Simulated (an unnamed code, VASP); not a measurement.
# BaTiO3: VASP beside the unnamed code

```
CELL_PARAMETERS angstrom
4.09502 0.00000 0.00000
0.00000 2.91354 2.70561
0.00000 -2.91354 2.70561
ATOMIC_POSITIONS crystal
Ba 0.00000 0.00441 0.00441
Ti 0.50000 0.51358 0.51358
O 0.00000 0.49471 0.49471
O 0.50000 0.49543 0.98809
O 0.50000 0.98809 0.49543
```

Change from the starting cell: strain +0.025 along x and y, -0.050 along z, atoms carried along.

Alike in both runs: task single point; functional r2SCAN; k mesh 6 × 6 × 6; occupations gaussian, width 0.05 eV; no spin polarisation; Hubbard terms Ti d U = 4.0 eV.

|  | VASP | unnamed code |
| --- | --- | --- |
| version | VASP 6.6.1 | unnamed code |
| potentials or method | VASP PAW PBE potentials, release 64 (Ba_sv, Ti_sv, O) | scalar-relativistic, plane waves, PAW |
| plane-wave cutoff (eV) | 520 | 500 |
| valence electrons in the cell | 40 | 40 |

```csv
,VASP,unnamed code,unnamed code less VASP
gap on the k mesh at the Fermi level (eV),2.59,2.63,+0.044
least direct gap on the mesh (eV),2.74,2.76,+0.021
pressure (GPa),4.7,0.8,-3.93
"traceless stress, the component that is largest in VASP (GPa)",12.75,12.19,-0.556
rms of the force components (eV/Å),0.272,0.081,-0.1907
```

VASP's potentials were made for PBE, not for r2SCAN. The programs project onto different local orbitals, so the same U acts differently, and such runs can settle in different states. Atom by atom the forces differ by 0.201 eV/Å (rms over components).

Spin-orbit coupling is off throughout.

Run times:

- unnamed code: 5.8 s of wall time on 2 threads of an AMD EPYC 9R45 (Zen 5), started by `dft run input.yaml --threads 2 --pin off --max-ram 5120MiB --backend cpu --events-out ev --progress --plain --runs-dir out`.

Each run was timed once on a shared host, so it is rough. A time includes anything else that the run computed. The unnamed code was a development build. These times show the scale of the cost.
